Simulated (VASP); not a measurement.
# Ta (Pm-3m) in VASP: notebook, part 2 of 2

VASP 6.6.1. The steps go on from the part before.

## (4) Electric field gradients, PBE (volume scaled by 0.98)

Contents of INCAR:

```
  PREC = Accurate
  ENCUT = 400
  EDIFF = 1E-8
  ISMEAR = -1
  SIGMA = 0.03
  LREAL = F
  LASPH = T
  NELM = 120
  ALGO = Normal
  ISIF = 2
  LWAVE = F
  LCHARG = F
  GGA = PE
  LEFG = T
  NBANDS = 12
  GGA_COMPAT = F
```

Contents of KPOINTS:

```
regular mesh
0
Gamma
  13 13 13
```

Contents of POSCAR:

```
Ta
1.0
    2.7230931525      0.0000000000      0.0000000000
    0.0000000000      2.7230931525      0.0000000000
    0.0000000000      0.0000000000      2.7230931525
Ta
1
Direct
    0.0000000000      0.0000000000      0.0000000000
```

Potentials or basis: VASP PAW PBE potentials, release 64 (Ta_pv).

On the command line:

```bash
> cat potpaw_PBE.64/Ta_pv/POTCAR > POTCAR
> mpirun -np 1 vasp_std > vasp.out
```

OUTCAR:

```text
PREC = Accurate
   ENCUT = 400
   EDIFF = 1E-8
   ISMEAR = -1
   LREAL = F
   LASPH = T
   NELM = 120
   ISIF = 2
   GGA = PE

 ion  position               nearest neighbor table
   1  0.000  0.000  0.000-

  LATTYP: Found a simple cubic cell.
 ALAT       =     2.7230931525

  Lattice vectors:

 A1 = (   2.7230931525,   0.0000000000,   0.0000000000)
 A2 = (   0.0000000000,   2.7230931525,   0.0000000000)
 A3 = (   0.0000000000,   0.0000000000,   2.7230931525)

Analysis of symmetry for initial positions (statically):
=====================================================================
 Subroutine PRICEL returns:
 Original cell was already a primitive cell.

 Routine SETGRP: Setting up the symmetry group for a
 simple cubic supercell.

 Subroutine GETGRP returns: Found 48 space group operations
 (whereof 48 operations were pure point group operations)
 out of a pool of 48 trial point group operations.

The static configuration has the point symmetry O_h .

Analysis of symmetry for dynamics (positions and initial velocities):
=====================================================================
 Subroutine PRICEL returns:
 Original cell was already a primitive cell.

 Routine SETGRP: Setting up the symmetry group for a
 simple cubic supercell.

 Subroutine GETGRP returns: Found 48 space group operations
 (whereof 48 operations were pure point group operations)
 out of a pool of 48 trial point group operations.

The dynamic configuration has the point symmetry O_h .

 Subroutine INISYM returns: Found 48 space group operations
 (whereof 48 operations are pure point group operations),
 and found     1 'primitive' translations

[... 152 lines left out ...]
      4      -2.7112      2.00000
      5       1.9486      2.00000
      6       1.9486      2.00000
      7      10.8909      0.00000
      8      10.8909      0.00000
      9      10.8909      0.00000
     10      19.0323      0.00000
     11      19.3155      0.00000
     12      19.3155      0.00000
[... 331 lines left out ...]
 k-point    24 :       0.3846    0.3077    0.0000
  band No.  band energies     occupation
      1     -29.7396      2.00000
      2     -29.4790      2.00000
      3     -28.5714      2.00000
      4       1.4569      2.00000
      5       2.6467      2.00000
      6       6.5066      0.00000
      7       7.9078      0.00000
      8       7.9951      0.00000
      9       8.6802      0.00000
     10      14.9821      0.00000
     11      18.3335      0.00000
     12      19.0631      0.00000

 [... further k-points ...]
[... 5 lines left out ...]
  --------------------------------------------------------------------------------------
  -------------------------------------------------------------------------------------
  Total        0.3923955      0.3923955      0.3923955     -0.0000000      0.0000000     -0.0000000
  in kB       31.1348737     31.1348737     31.1348737     -0.0000000      0.0000000     -0.0000000
  external PRESSURE =      31.1348737 kB  Pullay stress =       0.0000000 kB

 VOLUME and BASIS-vectors are now :
 -----------------------------------------------------------------------------
  energy-cutoff  :      400.00
  volume of cell :       20.19
      direct lattice vectors                 reciprocal lattice vectors
     2.723093153  0.000000000  0.000000000     0.367229450  0.000000000  0.000000000
     0.000000000  2.723093153  0.000000000     0.000000000  0.367229450  0.000000000
     0.000000000  0.000000000  2.723093153     0.000000000  0.000000000  0.367229450

 POSITION                                       TOTAL-FORCE (eV/Angst)
 -----------------------------------------------------------------------------------
      0.00000      0.00000      0.00000         0.000000      0.000000      0.000000
 -----------------------------------------------------------------------------------
    total drift:                                0.000000      0.000000      0.000000

  FREE ENERGIE OF THE ION-ELECTRON SYSTEM (eV)
  ---------------------------------------------------
  free  energy   TOTEN  =       -10.6983652851 eV

  energy  without entropy=      -10.6960202966  energy(sigma->0) =      -10.69719279

 Electric field gradients (V/A^2)
---------------------------------------------------------------------
 ion       V_xx      V_yy      V_zz      V_xy      V_xz      V_yz
---------------------------------------------------------------------
   1      -0.000    -0.000    -0.000     0.000    -0.000    -0.000
---------------------------------------------------------------------

 Electric field gradients after diagonalization (V/A^2)
 (convention: |V_zz| > |V_xx| > |V_yy|)
----------------------------------------------------------------------
 ion       V_xx      V_yy      V_zz     asymmetry (V_yy - V_xx)/ V_zz
----------------------------------------------------------------------
   1      -0.000    -0.000    -0.000      -0.044
----------------------------------------------------------------------

           NMR quadrupolar parameters

 Cq : quadrupolar parameter    Cq=e*Q*V_zz/h
 eta: asymmetry parameters     (V_yy - V_xx)/ V_zz
 Q  : nuclear electric quadrupole moment in mb (millibarn)
----------------------------------------------------------------------
 ion       Cq(MHz)       eta       Q (mb)
----------------------------------------------------------------------
   1      -0.000      -0.044       1.000
----------------------------------------------------------------------
```

stdout:

```text
POSCAR found type information on POSCAR Ta
 POSCAR found :  1 types and       1 ions
 scaLAPACK will be used
 LDA part: xc-table for (Slater+PW92), standard interpolation
 POSCAR, INCAR and KPOINTS ok, starting setup
 FFT: planning ... GRIDC
 FFT: planning ... GRID_SOFT
 FFT: planning ... GRID
 WAVECAR not read
 entering main loop
ion   1
```

It took 7.8 s on 1 thread of Intel Xeon Platinum 8375C at 2.90GHz (Ice Lake), shared host; peak memory 0.12 GiB.

What came out:

| Quantity | Value |
| --- | --- |
| Free energy | -10.6984 eV |
| Pressure | 3.1 GPa |

Levels at points of the mesh, in eV from the Fermi level:
```
           k point  band 3  band 4  band 5  band 6  band 7  band 8  band 9  band 10
(0.00, 0.00, 0.00)  -33.34   -7.31   -2.65   -2.65    6.30    6.30    6.30    14.44
```

Caveat: the cell differs from its parent crystal (volume scaled by 0.98); without QUAD_EFG the Cq values of the log hold for a quadrupole moment of 1 mb, not for the nuclei; spin-orbit coupling is left out, which moves the levels of the heavy elements.

## (5) Electric field gradients, PBE

This run uses another cell than the first one, of 20.60 Å³/atom, 1.042 times its volume.

Contents of INCAR:

```
SYSTEM = Ta
ALGO = Normal
EDIFF = 1E-8
ENCUT = 400
GGA = PE
GGA_COMPAT = .False.
ISIF = 2
ISMEAR = -1
LASPH = .True.
LCHARG = .False.
LEFG = .True.
LREAL = .False.
LWAVE = .False.
NBANDS = 12
NELM = 120
PREC = Accurate
SIGMA = 0.03
```

Contents of KPOINTS:

```
k-points
0
Gamma
  13 13 13
  0 0 0
```

Contents of POSCAR:

```
Ta
1.0
    2.7414929887      0.0000000000      0.0000000000
    0.0000000000      2.7414929887      0.0000000000
    0.0000000000      0.0000000000      2.7414929887
Ta
1
Direct
    0.0000000000      0.0000000000      0.0000000000
```

Potentials or basis: VASP PAW PBE potentials, release 64 (Ta_pv).

On the command line:

```bash
> cat potpaw_PBE.64/Ta_pv/POTCAR > POTCAR
> mpirun -np 1 vasp_std > vasp.out
```

OUTCAR:

```text
SYSTEM = Ta
   EDIFF = 1E-8
   ENCUT = 400
   GGA = PE
   ISIF = 2
   ISMEAR = -1
   LASPH = .True.
   LREAL = .False.
   NELM = 120
   PREC = Accurate

 ion  position               nearest neighbor table
   1  0.000  0.000  0.000-

  LATTYP: Found a simple cubic cell.
 ALAT       =     2.7414929887

  Lattice vectors:

 A1 = (   2.7414929887,   0.0000000000,   0.0000000000)
 A2 = (   0.0000000000,   2.7414929887,   0.0000000000)
 A3 = (   0.0000000000,   0.0000000000,   2.7414929887)

Analysis of symmetry for initial positions (statically):
=====================================================================
 Subroutine PRICEL returns:
 Original cell was already a primitive cell.

 Routine SETGRP: Setting up the symmetry group for a
 simple cubic supercell.

 Subroutine GETGRP returns: Found 48 space group operations
 (whereof 48 operations were pure point group operations)
 out of a pool of 48 trial point group operations.

[... 538 lines left out ...]

 VOLUME and BASIS-vectors are now :
 -----------------------------------------------------------------------------
  energy-cutoff  :      400.00
  volume of cell :       20.60
      direct lattice vectors                 reciprocal lattice vectors
     2.741492989  0.000000000  0.000000000     0.364764748  0.000000000  0.000000000
     0.000000000  2.741492989  0.000000000     0.000000000  0.364764748  0.000000000
     0.000000000  0.000000000  2.741492989     0.000000000  0.000000000  0.364764748

 POSITION                                       TOTAL-FORCE (eV/Angst)
 -----------------------------------------------------------------------------------
      0.00000      0.00000      0.00000         0.000000      0.000000      0.000000
 -----------------------------------------------------------------------------------
    total drift:                                0.000000      0.000000      0.000000

  FREE ENERGIE OF THE ION-ELECTRON SYSTEM (eV)
  ---------------------------------------------------
  free  energy   TOTEN  =       -10.7026310568 eV

  energy  without entropy=      -10.7003323868  energy(sigma->0) =      -10.70148172

 Electric field gradients (V/A^2)
---------------------------------------------------------------------
 ion       V_xx      V_yy      V_zz      V_xy      V_xz      V_yz
---------------------------------------------------------------------
   1      -0.000     0.000     0.000     0.000    -0.000    -0.000
---------------------------------------------------------------------

 Electric field gradients after diagonalization (V/A^2)
 (convention: |V_zz| > |V_xx| > |V_yy|)
----------------------------------------------------------------------
 ion       V_xx      V_yy      V_zz     asymmetry (V_yy - V_xx)/ V_zz
----------------------------------------------------------------------
   1      -0.000     0.000     0.000       0.690
----------------------------------------------------------------------

           NMR quadrupolar parameters

 Cq : quadrupolar parameter    Cq=e*Q*V_zz/h
 eta: asymmetry parameters     (V_yy - V_xx)/ V_zz
 Q  : nuclear electric quadrupole moment in mb (millibarn)
----------------------------------------------------------------------
 ion       Cq(MHz)       eta       Q (mb)
----------------------------------------------------------------------
   1       0.000       0.690       1.000
----------------------------------------------------------------------
```

OSZICAR:

```text
N       E                     dE             d eps       ncg     rms          rms(c)
DAV:   1     0.526656160813E+02    0.52666E+02   -0.53734E+03  2016   0.703E+02
DAV:   2    -0.101176610643E+02   -0.62783E+02   -0.60798E+02  2288   0.209E+02
DAV:   3    -0.110558486109E+02   -0.93819E+00   -0.92426E+00  2400   0.253E+01
DAV:   4    -0.110587663619E+02   -0.29178E-02   -0.29174E-02  2292   0.157E+00
DAV:   5    -0.110587785477E+02   -0.12186E-04   -0.12185E-04  2440   0.968E-02    0.115E+01
DAV:   6    -0.107756476799E+02    0.28313E+00   -0.28794E-01  2456   0.506E+00    0.567E+00
DAV:   7    -0.107035056994E+02    0.72142E-01   -0.23323E-01  2396   0.424E+00    0.489E-01
DAV:   8    -0.107027524631E+02    0.75324E-03   -0.91388E-03  2220   0.796E-01    0.138E-01
DAV:   9    -0.107026395201E+02    0.11294E-03   -0.31427E-04  2384   0.177E-01    0.273E-02
DAV:  10    -0.107026316530E+02    0.78671E-05   -0.68150E-06  2276   0.257E-02    0.371E-03
DAV:  11    -0.107026312045E+02    0.44851E-06   -0.10689E-07  2364   0.318E-03    0.687E-04
DAV:  12    -0.107026310600E+02    0.14441E-06   -0.10032E-08  2000   0.919E-04    0.183E-04
DAV:  13    -0.107026310568E+02    0.32153E-08   -0.80600E-10  1212   0.300E-04
   1 F= -.10702631E+02 E0= -.10701482E+02  d E =-.229867E-02
```

It took 7.3 s on 1 thread of Intel Xeon Platinum 8375C at 2.90GHz (Ice Lake), shared host; peak memory 0.12 GiB.

Results:

| Quantity | Value |
| --- | --- |
| Free energy | -10.7026 eV |
| Pressure | 0.1 GPa |

Caveat: without QUAD_EFG the Cq values of the log hold for a quadrupole moment of 1 mb, not for the nuclei; spin-orbit coupling is left out, which moves the levels of the heavy elements.

## (6) Electric field gradients, PBE

This run uses another cell than the first one, of 20.60 Å³/atom, 1.042 times its volume.

Contents of INCAR:

```
  ALGO = Normal
  EDIFF = 1E-8
  ENCUT = 400
  GGA = PE
  GGA_COMPAT = False
  ISIF = 2
  ISMEAR = -1
  LASPH = True
  LCHARG = False
  LEFG = True
  LREAL = False
  LWAVE = False
  NBANDS = 12
  NELM = 120
  PREC = Accurate
  SIGMA = 0.03
```

Contents of KPOINTS:

```
k-points
0
Gamma
  13 13 13
```

POSCAR is that of step 5.

Potentials or basis: VASP PAW PBE potentials, release 64 (Ta_pv).

On the command line:

```bash
> cat potpaw_PBE.64/Ta_pv/POTCAR > POTCAR
> mpirun -np 1 vasp_std > vasp.out
```

OUTCAR:

```text
EDIFF = 1E-8
   ENCUT = 400
   GGA = PE
   ISIF = 2
   ISMEAR = -1
   LASPH = True
   LREAL = False
   NELM = 120
   PREC = Accurate

 ion  position               nearest neighbor table
   1  0.000  0.000  0.000-

  LATTYP: Found a simple cubic cell.
 ALAT       =     2.7414929887

  Lattice vectors:

 A1 = (   2.7414929887,   0.0000000000,   0.0000000000)
 A2 = (   0.0000000000,   2.7414929887,   0.0000000000)
 A3 = (   0.0000000000,   0.0000000000,   2.7414929887)

Analysis of symmetry for initial positions (statically):
=====================================================================
 Subroutine PRICEL returns:
 Original cell was already a primitive cell.

 Routine SETGRP: Setting up the symmetry group for a
 simple cubic supercell.

 Subroutine GETGRP returns: Found 48 space group operations
 (whereof 48 operations were pure point group operations)
 out of a pool of 48 trial point group operations.

The static configuration has the point symmetry O_h .

Analysis of symmetry for dynamics (positions and initial velocities):
=====================================================================
 Subroutine PRICEL returns:
 Original cell was already a primitive cell.

 Routine SETGRP: Setting up the symmetry group for a
 simple cubic supercell.

 Subroutine GETGRP returns: Found 48 space group operations
 (whereof 48 operations were pure point group operations)
 out of a pool of 48 trial point group operations.

The dynamic configuration has the point symmetry O_h .

[... 152 lines left out ...]
  band No.  band energies     occupation
      1     -28.9629      2.00000
      2     -28.9629      2.00000
      3     -28.9629      2.00000
      4      -2.7885      2.00000
      5       1.8692      2.00000
      6       1.8692      2.00000
      7      10.5883      0.00000
      8      10.5883      0.00000
      9      10.5883      0.00000
     10      18.8224      0.00000
     11      18.9638      0.00000
     12      18.9638      0.00000
[... 331 lines left out ...]
 k-point    24 :       0.3846    0.3077    0.0000
  band No.  band energies     occupation
      1     -29.8989      2.00000
      2     -29.6536      2.00000
      3     -28.8006      2.00000
      4       1.3694      2.00000
      5       2.5299      2.00000
      6       6.2856      0.00000
      7       7.6948      0.00000
      8       7.7460      0.00000
      9       8.4447      0.00000
     10      14.6314      0.00000
     11      17.9549      0.00000
     12      18.8473      0.00000

 [... further k-points ...]
[... 5 lines left out ...]
  --------------------------------------------------------------------------------------
  -------------------------------------------------------------------------------------
  Total        0.0101391      0.0101391      0.0101391      0.0000000      0.0000000      0.0000000
  in kB        0.7884005      0.7884005      0.7884005      0.0000000      0.0000000      0.0000000
  external PRESSURE =       0.7884005 kB  Pullay stress =       0.0000000 kB

 VOLUME and BASIS-vectors are now :
 -----------------------------------------------------------------------------
  energy-cutoff  :      400.00
  volume of cell :       20.60
      direct lattice vectors                 reciprocal lattice vectors
     2.741492989  0.000000000  0.000000000     0.364764748  0.000000000  0.000000000
     0.000000000  2.741492989  0.000000000     0.000000000  0.364764748  0.000000000
     0.000000000  0.000000000  2.741492989     0.000000000  0.000000000  0.364764748

 POSITION                                       TOTAL-FORCE (eV/Angst)
 -----------------------------------------------------------------------------------
      0.00000      0.00000      0.00000         0.000000      0.000000      0.000000
 -----------------------------------------------------------------------------------
    total drift:                                0.000000      0.000000      0.000000

  FREE ENERGIE OF THE ION-ELECTRON SYSTEM (eV)
  ---------------------------------------------------
  free  energy   TOTEN  =       -10.7026310568 eV

  energy  without entropy=      -10.7003323868  energy(sigma->0) =      -10.70148172

 Electric field gradients (V/A^2)
---------------------------------------------------------------------
 ion       V_xx      V_yy      V_zz      V_xy      V_xz      V_yz
---------------------------------------------------------------------
   1      -0.000     0.000     0.000     0.000    -0.000    -0.000
---------------------------------------------------------------------

 Electric field gradients after diagonalization (V/A^2)
 (convention: |V_zz| > |V_xx| > |V_yy|)
----------------------------------------------------------------------
 ion       V_xx      V_yy      V_zz     asymmetry (V_yy - V_xx)/ V_zz
----------------------------------------------------------------------
   1      -0.000     0.000     0.000       0.690
----------------------------------------------------------------------

           NMR quadrupolar parameters

 Cq : quadrupolar parameter    Cq=e*Q*V_zz/h
 eta: asymmetry parameters     (V_yy - V_xx)/ V_zz
 Q  : nuclear electric quadrupole moment in mb (millibarn)
----------------------------------------------------------------------
 ion       Cq(MHz)       eta       Q (mb)
----------------------------------------------------------------------
   1       0.000       0.690       1.000
----------------------------------------------------------------------
```

Wall time 7.2 s (1 thread of Intel Xeon Platinum 8375C at 2.90GHz (Ice Lake), shared host); peak memory 0.12 GiB.

Results:

| Property | Result |
| --- | --- |
| Free energy | -10.7026 eV |
| Pressure | 0.1 GPa |

Caveat: without QUAD_EFG the Cq values of the log hold for a quadrupole moment of 1 mb, not for the nuclei; spin-orbit coupling is left out, which moves the levels of the heavy elements.

## (7) The runs side by side

```csv
cell,gap on the mesh (eV),pressure (GPa)
"a = 2.704 Å, 1 atom",none,6.5
"a = 2.723 Å, 1 atom",none,3.1
"a = 2.741 Å, 1 atom",none,0.1
```

Alike in all rows: task electric field gradients; level PBE; potentials or basis VASP PAW PBE potentials, release 64 (Ta_pv); no spin polarisation; k mesh 13 × 13 × 13; cutoff (eV) 400; smearing fermi-dirac 0.03 eV.

Caveats: spin-orbit coupling is left out, which moves the levels of the heavy elements.

Absolute energies hang on the potentials; compare differences alone.
